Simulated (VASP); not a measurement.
# Tl2FeH6 (Fm-3m) in VASP: single point with PBE

Aim: the single point of Tl2FeH6 with PBE.

All numbers are computed with VASP 6.6.1; they aren't measurements. Logs are shortened: lines on timing, memory, paths and dates and some standing lists are left out, and cuts for length are marked.

## 1. The cell of the first run

Symmetry: Fm-3m, No. 225, cubic system. The conventional cell has a = 7.022 Å, b = 7.022 Å, c = 7.022 Å, α = 90.00°, β = 90.00°, γ = 90.00°. H (site symmetry 4mm) has 1 Fe at 1.70 Å within 2.3 Å. Within 2.3 Å of Fe (site symmetry m-3m) lie 6 H at 1.70 Å. Within 3.3 Å of Tl (site symmetry -43m) lie 12 H at 2.48 Å and 4 Fe at 3.04 Å.

## 2. Single point, PBE

INCAR

```
SYSTEM = Tl2FeH6
  PREC = Accurate
  ENCUT = 500
  EDIFF = 1E-6
  ISMEAR = -1
  SIGMA = 0.1
  LREAL = .FALSE.
  LASPH = .TRUE.
  NELM = 120
  ALGO = Normal
  ISIF = 2
  LWAVE = .FALSE.
  LCHARG = .FALSE.
  GGA = PE
  NBANDS = 30
  ISYM = -1
  GGA_COMPAT = .FALSE.
```

KPOINTS

```
explicit points
63
Reciprocal
  0.10000000   0.10000000   0.10000000 2
  0.10000000   0.10000000   0.30000000 2
  0.10000000   0.10000000   0.50000000 2
  0.10000000   0.10000000   0.70000000 2
  0.10000000   0.10000000   0.90000000 2
  0.10000000   0.30000000   0.10000000 2
  0.10000000   0.30000000   0.30000000 2
  0.10000000   0.30000000   0.50000000 2
  0.10000000   0.30000000   0.70000000 2
  0.10000000   0.30000000   0.90000000 2
  0.10000000   0.50000000   0.10000000 2
  0.10000000   0.50000000   0.30000000 2
  0.10000000   0.50000000   0.50000000 2
  0.10000000   0.50000000   0.70000000 2
  0.10000000   0.50000000   0.90000000 2
  0.10000000   0.70000000   0.10000000 2
  0.10000000   0.70000000   0.30000000 2
  0.10000000   0.70000000   0.50000000 2
  0.10000000   0.70000000   0.70000000 2
  0.10000000   0.70000000   0.90000000 2
  0.10000000   0.90000000   0.10000000 2
  0.10000000   0.90000000   0.30000000 2
  0.10000000   0.90000000   0.50000000 2
  0.10000000   0.90000000   0.70000000 2
  0.10000000   0.90000000   0.90000000 2
  0.30000000   0.10000000   0.10000000 2
  0.30000000   0.10000000   0.30000000 2
  0.30000000   0.10000000   0.50000000 2
  0.30000000   0.10000000   0.70000000 2
  0.30000000   0.10000000   0.90000000 2
  0.30000000   0.30000000   0.10000000 2
  0.30000000   0.30000000   0.30000000 2
  0.30000000   0.30000000   0.50000000 2
  0.30000000   0.30000000   0.70000000 2
  0.30000000   0.30000000   0.90000000 2
  0.30000000   0.50000000   0.10000000 2
  0.30000000   0.50000000   0.30000000 2
  0.30000000   0.50000000   0.50000000 2
  0.30000000   0.50000000   0.70000000 2
  0.30000000   0.50000000   0.90000000 2
  0.30000000   0.70000000   0.10000000 2
  0.30000000   0.70000000   0.30000000 2
  0.30000000   0.70000000   0.50000000 2
  0.30000000   0.70000000   0.70000000 2
  0.30000000   0.70000000   0.90000000 2
  0.30000000   0.90000000   0.10000000 2
  0.30000000   0.90000000   0.30000000 2
  0.30000000   0.90000000   0.50000000 2
  0.30000000   0.90000000   0.70000000 2
  0.30000000   0.90000000   0.90000000 2
  0.50000000   0.10000000   0.10000000 2
  0.50000000   0.10000000   0.30000000 2
  0.50000000   0.10000000   0.50000000 2
  0.50000000   0.10000000   0.70000000 2
  0.50000000   0.10000000   0.90000000 2
  0.50000000   0.30000000   0.10000000 2
  0.50000000   0.30000000   0.30000000 2
  0.50000000   0.30000000   0.50000000 2
  0.50000000   0.30000000   0.70000000 2
  0.50000000   0.30000000   0.90000000 2
  0.50000000   0.50000000   0.10000000 2
  0.50000000   0.50000000   0.30000000 2
  0.50000000   0.50000000   0.50000000 1
```

POSCAR

```
Tl2FeH6
1.0
    0.0000000000      3.5111160000      3.5111160000
    3.5111160000      0.0000000000      3.5111160000
    3.5111160000      3.5111160000      0.0000000000
H Fe Tl
6 1 2
Direct
    0.7580000000      0.2420000000      0.2420000000
    0.2420000000      0.7580000000      0.2420000000
    0.2420000000      0.7580000000      0.7580000000
    0.7580000000      0.2420000000      0.7580000000
    0.2420000000      0.2420000000      0.7580000000
    0.7580000000      0.7580000000      0.2420000000
    0.0000000000      0.0000000000      0.0000000000
    0.2500000000      0.2500000000      0.2500000000
    0.7500000000      0.7500000000      0.7500000000
```

Potentials or basis: VASP PAW PBE potentials, release 64 (H, Fe, Tl_d).

Command:

```bash
$ cat potpaw_PBE.64/H/POTCAR potpaw_PBE.64/Fe/POTCAR potpaw_PBE.64/Tl_d/POTCAR > POTCAR
$ mpirun -np 1 vasp_std > vasp.out
```

OUTCAR:

```text
SYSTEM = Tl2FeH6
   PREC = Accurate
   ENCUT = 500
   EDIFF = 1E-6
   ISMEAR = -1
   LREAL = .FALSE.
   LASPH = .TRUE.
   NELM = 120
   ISIF = 2
   GGA = PE
   ISYM = -1

 ion  position               nearest neighbor table
   1  0.758  0.242  0.242-   7 1.70   9 2.48   9 2.48   8 2.48   8 2.48
   2  0.242  0.758  0.242-   7 1.70   9 2.48   9 2.48   8 2.48   8 2.48
   3  0.242  0.758  0.758-   7 1.70   9 2.48   9 2.48   8 2.48   8 2.48
   4  0.758  0.242  0.758-   7 1.70   9 2.48   9 2.48   8 2.48   8 2.48
   5  0.242  0.242  0.758-   7 1.70   9 2.48   9 2.48   8 2.48   8 2.48
   6  0.758  0.758  0.242-   7 1.70   9 2.48   9 2.48   8 2.48   8 2.48
   7  0.000  0.000  0.000-   1 1.70   2 1.70   3 1.70   4 1.70   5 1.70   6 1.70   8 3.04   9 3.04
                             9 3.04   9 3.04   9 3.04   8 3.04   8 3.04   8 3.04
   8  0.250  0.250  0.250-   1 2.48   4 2.48   6 2.48   2 2.48   3 2.48   6 2.48   3 2.48   4 2.48
                             5 2.48   1 2.48   2 2.48   5 2.48   7 3.04   7 3.04   7 3.04   7 3.04
   9  0.750  0.750  0.750-   3 2.48   4 2.48   6 2.48   1 2.48   2 2.48   6 2.48   1 2.48   4 2.48
                             5 2.48   2 2.48   3 2.48   5 2.48   7 3.04   7 3.04   7 3.04   7 3.04

IMPORTANT INFORMATION: All symmetrisations will be switched off!
NOSYMM: (Re-)initialisation of all symmetry stuff for point group C_1.

----------------------------------------------------------------------------------------

                                     Primitive cell

  volume of cell :      86.5696

  direct lattice vectors                    reciprocal lattice vectors
     0.000000000  3.511116000  3.511116000    -0.142404865  0.142404865  0.142404865
     3.511116000  0.000000000  3.511116000     0.142404865 -0.142404865  0.142404865
     3.511116000  3.511116000  0.000000000     0.142404865  0.142404865 -0.142404865

  length of vectors
     4.965467866  4.965467866  4.965467866     0.246652461  0.246652461  0.246652461

  position of ions in fractional coordinates (direct lattice)
     0.758000000  0.242000000  0.242000000
     0.242000000  0.758000000  0.242000000
     0.242000000  0.758000000  0.758000000
     0.758000000  0.242000000  0.758000000
     0.242000000  0.242000000  0.758000000
     0.758000000  0.758000000  0.242000000
     0.000000000  0.000000000  0.000000000
     0.250000000  0.250000000  0.250000000
     0.750000000  0.750000000  0.750000000

  ion indices of the primitive-cell ions
   primitive index   ion index
                 1           1
                 2           2
                 3           3
                 4           4
                 5           5
                 6           6
                 7           7
                 8           8
                 9           9

[... 63 lines left out ...]
   PSTRESS=    0.0 pullay stress
   NELECT =      40.0000    total number of electrons
   NUPDOWN=      -1.0000    fix difference up-down
   EMIN   =  10.00;   EMAX   =-10.00  energy-range for DOS
   EFERMI =   0.00;   METHOD = LEGACY
   ISMEAR =    -1;   SIGMA  =   0.10  broadening in eV -4-tet -1-fermi 0-gaus
   EFERMI_NEDOS =   21; number of points for ismear=-14 and -15
   IALGO  =     38    algorithm
   IMIX   =      4    mixing-type and parameters
     AMIX     =   0.40;   BMIX     =  1.00
     AMIX_MAG =   1.60;   BMIX_MAG =  1.00
  volume/ion in A,a.u.               =       9.62        64.91
  Fermi-wavevector in a.u.,A,eV,Ry     =   1.265629  2.391691 21.794030  1.601816
  Thomas-Fermi vector in A             =   2.398872
   LORBIT       =      0    0 simple, 1 ext, 2 COOP (PROOUT), +10 PAW based schemes
   GGA     = PE    functional components
   LHFCALC =     F    Hartree Fock is set to
   AEXX    =    0.0000 exact exchange contribution
   IVDW    =     0    specifies the selected vdW correction
   LEPSILON=     F    determine dielectric tensor
   LRPA    =     F    only Hartree local field effects (RPA)
 non-spin polarized calculation
  energy-cutoff  :      500.00
  volume of cell :       86.57
 maximum number of plane-waves:      2210
 NGX is ok and might be reduce to    36
   NGX = 19   NGY = 19   NGZ = 19

 number of electron      39.9999998 magnetization

 Free energy of the ion-electron system (eV)
  ---------------------------------------------------
  ext. energy  EPLUGINS =         0.00000000
  ---------------------------------------------------
  free energy    TOTEN  =       -29.49504086 eV

  energy without entropy =      -29.37839176  energy(sigma->0) =      -29.43671631

 E-fermi :   5.1253     XC(G=0): -10.6589

 val. band max:        5.1232424831   @ k =   0.3000   0.5000   0.3000
 cond. band min:       5.1498446538   @ k =   0.5000   0.5000   0.5000
 fundamental gap:      0.0266021706
 Fermi energy:         5.1252653769

 k-point     1 :       0.1000    0.1000    0.1000
  band No.  band energies     occupation
      1      -6.3252      2.00000
      2      -6.3252      2.00000
      3      -6.2776      2.00000
      4      -6.2666      2.00000
      5      -6.2666      2.00000
      6      -5.7633      2.00000
[... 781 lines left out ...]
     29      12.0134      0.00000
     30      13.3532      0.00000

 [... further k-points ...]

------------------------ aborting loop because EDIFF is reached ----------------------------------------

  FORCE on cell =-STRESS in cart. coord.  units (eV):
  Direction    XX          YY          ZZ          XY          YZ          ZX
  --------------------------------------------------------------------------------------
  -------------------------------------------------------------------------------------
  Total        0.6160097      0.6160026      0.6159811      0.0169797      0.0169785      0.0169787
  in kB       11.4007279     11.4005980     11.4001983      0.3142491      0.3142285      0.3142314
  external PRESSURE =      11.4005081 kB  Pullay stress =       0.0000000 kB

 VOLUME and BASIS-vectors are now :
 -----------------------------------------------------------------------------
  energy-cutoff  :      500.00
  volume of cell :       86.57
      direct lattice vectors                 reciprocal lattice vectors
     0.000000000  3.511116000  3.511116000    -0.142404865  0.142404865  0.142404865
     3.511116000  0.000000000  3.511116000     0.142404865 -0.142404865  0.142404865
     3.511116000  3.511116000  0.000000000     0.142404865  0.142404865 -0.142404865

 POSITION                                       TOTAL-FORCE (eV/Angst)
 -----------------------------------------------------------------------------------
      1.69938      3.51112      3.51112        -0.836401      0.001959      0.001958
      3.51112      1.69938      3.51112         0.001958     -0.836403      0.001958
      5.32285      3.51112      3.51112         0.836400     -0.001959     -0.001959
      3.51112      5.32285      3.51112        -0.001959      0.836403     -0.001958
      3.51112      3.51112      1.69938         0.001959      0.001958     -0.836409
      3.51112      3.51112      5.32285        -0.001959     -0.001959      0.836408
      0.00000      0.00000      0.00000         0.000000      0.000000      0.000000
      1.75556      1.75556      1.75556        -0.002330     -0.002330     -0.002330
      5.26667      5.26667      5.26667         0.002330      0.002330      0.002330
 -----------------------------------------------------------------------------------
    total drift:                                0.000001      0.000000      0.000000

  FREE ENERGIE OF THE ION-ELECTRON SYSTEM (eV)
  ---------------------------------------------------
  free  energy   TOTEN  =       -29.4950408636 eV

  energy  without entropy=      -29.3783917554  energy(sigma->0) =      -29.43671631
```

Wall time 1.8 min (1 thread of Intel Xeon Platinum 8488C (Sapphire Rapids), shared host); peak memory 0.29 GiB.

Results:

```
Free energy            : -29.4950 eV
Pressure               : 1.1 GPa
Largest force          : 0.836 eV/Å
Band gap on the k mesh : zero (bands 20 and 21 overlap by 0.13 eV)
```

Forces on the atoms (eV/Å):
```
H   -0.836  0.002  0.002
H    0.002 -0.836  0.002
H    0.836 -0.002 -0.002
H   -0.002  0.836 -0.002
H    0.002  0.002 -0.836
H   -0.002 -0.002  0.836
Fe   0.000  0.000  0.000
Tl  -0.002 -0.002 -0.002
Tl   0.002  0.002  0.002
```

Levels at points of the mesh, in eV from the Fermi level:
```
           k point  band 17  band 18  band 19  band 20  band 21  band 22  band 23  band 24
(0.50, 0.50, 0.50)    -2.66    -1.30    -1.30    -1.14     0.02     1.54     1.54     4.58
```

Caveat: spin-orbit coupling is left out, which moves the levels of the heavy elements; the run has no spin polarisation. Spin polarisation is off, so any magnetic state and its effect on volume and gap are missing.

The gap in the log of VASP goes by the Fermi energy; the results here count the filled bands.